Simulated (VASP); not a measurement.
SnS2, 21 atoms in the cell. The cell holds a slab with vacuum, 21 atoms: a = 6.059 Å, b = 6.324 Å, c = 25.954 Å, α = 90.00°, β = 90.00°, γ = 90.00°. 

```yaml
Program: VASP 6.6.1
Task: single point
Functional: r2SCAN
Potentials_or_basis: VASP PAW PBE potentials, release 64 (Sn_d, S)
Cutoff: 440 eV
k_mesh: 5 × 4 × 1
Occupations: gaussian, width 0.05 eV
Spin: no spin polarisation
Dipole_correction: yes
Further_INCAR_settings: ALGO = Normal; EDIFF = 1e-06; NBANDS = 107
```

Potentials or basis: VASP PAW PBE potentials, release 64 (Sn_d, S).

Command:

```sh
$ cat potpaw_PBE.64/Sn_d/POTCAR potpaw_PBE.64/S/POTCAR > POTCAR
$ cp INCAR.step1 INCAR
$ mpirun -np 4 vasp_std > vasp.out
$ cp INCAR.step2 INCAR
$ mpirun -np 4 vasp_std > vasp.out
```

Hardware: 4 MPI ranks on Oxide Virtual Turin-like Processor, on a shared host.

Estimate the wall time of this run.

It took 66 min on 4 MPI ranks on Oxide Virtual Turin-like Processor, on a shared host, peak memory 1.3 GiB a rank. Counts: k points 11.
